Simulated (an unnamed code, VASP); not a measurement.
**Two plane-wave programs on HPt6**

File INCAR:

```
SYSTEM = HPt6
ALGO     = Normal         ! electronic algorithm
DIPOL    = 0.5 0.5 0.287
EDIFF    = 1E-7           ! SCF threshold, eV
ENCUT    = 520            ! plane-wave cutoff, eV
GGA      = PE             ! functional
IDIPOL   = 3            
ISIF     = 2              ! what is computed and relaxed
ISMEAR   = 0              ! smearing method
LASPH    = .True.         ! aspherical terms in the spheres
LCHARG   = .False.        ! write CHGCAR
LDIPOL   = .True.       
LREAL    = .False.        ! projectors in reciprocal space
LWAVE    = .False.        ! write WAVECAR
NBANDS   = 74             ! bands
NELM     = 80             ! most SCF steps
PREC     = Accurate       ! precision mode
SIGMA    = 0.1            ! smearing width, eV
```

Contents of KPOINTS:

```
k-points
0
Gamma
  5 5 1
  0 0 0
```

File POSCAR:

```
HPt6
1.0
    5.6143281343      0.0000000000      0.0000000000
    0.0000000000      5.6143281343      0.0000000000
    0.0000000000      0.0000000000     21.8513792319
Pt H
12 2
Direct
    0.2500000000      0.2500000000      0.1830548066
    0.2500000000      0.7500000000      0.1830548066
    0.7500000000      0.2500000000      0.1830548066
    0.7500000000      0.7500000000      0.1830548066
    0.0000000000      0.0000000000      0.2712126041
    0.0000000000      0.5000000000      0.2712126041
    0.5000000000      0.0000000000      0.2712126041
    0.5000000000      0.5000000000      0.2712126041
    0.2500000000      0.2500000000      0.3593081768
    0.2500000000      0.7500000000      0.3593081768
    0.7500000000      0.2500000000      0.3593081768
    0.7500000000      0.7500000000      0.3593081768
   -0.0578876033      0.0000000000      0.3799018425
    0.0578876033      0.0000000000      0.3799018425
```

Input for the unnamed code:

```yaml
crystal:
  lattice:
    - [5.6143281343, 0.0, 0.0]
    - [0.0, 5.6143281343, 0.0]
    - [0.0, 0.0, 21.8513792319]
  atoms:
    - { symbol: Pt, position: [0.25, 0.25, 0.1830548066] }
    - { symbol: Pt, position: [0.25, 0.75, 0.1830548066] }
    - { symbol: Pt, position: [0.75, 0.25, 0.1830548066] }
    - { symbol: Pt, position: [0.75, 0.75, 0.1830548066] }
    - { symbol: Pt, position: [0.0, 0.0, 0.2712126041] }
    - { symbol: Pt, position: [0.0, 0.5, 0.2712126041] }
    - { symbol: Pt, position: [0.5, 0.0, 0.2712126041] }
    - { symbol: Pt, position: [0.5, 0.5, 0.2712126041] }
    - { symbol: Pt, position: [0.25, 0.25, 0.3593081768] }
    - { symbol: Pt, position: [0.25, 0.75, 0.3593081768] }
    - { symbol: Pt, position: [0.75, 0.25, 0.3593081768] }
    - { symbol: Pt, position: [0.75, 0.75, 0.3593081768] }
    - { symbol: H, position: [-0.0578876033, 0.0, 0.3799018425] }
    - { symbol: H, position: [0.0578876033, 0.0, 0.3799018425] }
basis:
  ecutwfc: 420
kpoints:
  mp_grid: { grid: [5, 5, 1] }
hamiltonian:
  xc: pbe
  pseudopotentials: { kind: paw, paw: { folder: soft_1 } }
scf:
  occupations: { method: gaussian, width: 0.1 }
output:
  forces: true
  eigenvalues: true
efield:
  axis: 3
  dipole_correction: true
  ramp_width: 0.04
```

Alike in both runs: task single point; functional PBE; k mesh 5 × 5 × 1; occupations gaussian, width 0.1 eV; no spin polarisation.

|  | VASP | unnamed code |
| --- | --- | --- |
| version | VASP 6.6.1 | unnamed code |
| potentials or method | VASP PAW PBE potentials, release 64 (Pt, H) | scalar-relativistic, plane waves, PAW |
| plane-wave cutoff (eV) | 520 | 420 |
| valence electrons in the cell | 122 | 218 |

|  | VASP | unnamed code | unnamed code less VASP |
| --- | --- | --- | --- |
| gap on the k mesh at the Fermi level (eV) | none | none | - |
| rms of the force components (eV/Å) | 2.255 | 2.244 | -0.0108 |

Atom by atom the forces differ by 0.015 eV/Å (rms over components). A gap of «none» marks a metal or a gap that the smearing closes. With one functional, cell and mesh, what is left measures potentials, basis and numerics. VASP's potentials hold 122 valence electrons a cell and the unnamed code's 218, so a difference there can come from the potentials and not from the codes.

Neither program's run includes spin-orbit coupling.

Run times:

- unnamed code: 53 s of wall time on 4 threads of an Arm Neoverse N1, started by `dft run input.yaml --threads 4 --pin off --max-ram 12288MiB --backend cpu --events-out ev --progress --plain --runs-dir out`.

Each time is that of a single run on a shared host, so it is rough. A run may also have computed things that aren't shown. The unnamed code was a development build.
